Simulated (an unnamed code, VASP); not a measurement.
**Two plane-wave programs on TaSe2**

```
Se Ta
1.0
     3.39541    0.00000    0.00000
    -1.69771    2.94051    0.00000
     0.00000    0.00000   26.62793
Se Ta
2 1
Direct
  0.33333 0.66667 0.43777
  0.33333 0.66667 0.56223
  0.66667 0.33333 0.50000
```

Alike in both runs: task single point; functional LDA; k mesh 12 × 12 × 1; occupations gaussian, width 0.05 eV; no spin polarisation.

```csv
,VASP,unnamed code
version,VASP 6.6.1,unnamed code
potentials or method,"VASP PAW LDA potentials, release 64 (Se, Ta_pv), cutoff 400 eV","plane-wave PAW, scalar-relativistic"
valence electrons in the cell,23,45
```

|  | VASP | unnamed code | unnamed code less VASP |
| --- | --- | --- | --- |
| rms of the force components (eV/Å) | 0.038 | 0.000 | -0.0377 |

LDA's correlation is that of Perdew and Zunger in VASP and of Perdew and Wang (1992) in the unnamed code. VASP's potentials hold 23 valence electrons a cell and the unnamed code's 45, so a difference there can come from the potentials and not from the codes. The unnamed code's warnings: slab cell height set.

Neither program's run includes spin-orbit coupling.

Time and hardware:

- unnamed code: 6.7 s of wall time on 8 threads of an Intel Xeon at 2.7 GHz, started by `dft run input.yaml --threads 8 --pin off --max-ram 14336MiB --backend cpu --events-out ev --progress --plain --runs-dir out`.

Each time is that of a single run on a host shared with other jobs, which can slow it. A run may also have computed things that aren't shown. The unnamed code was a development build.
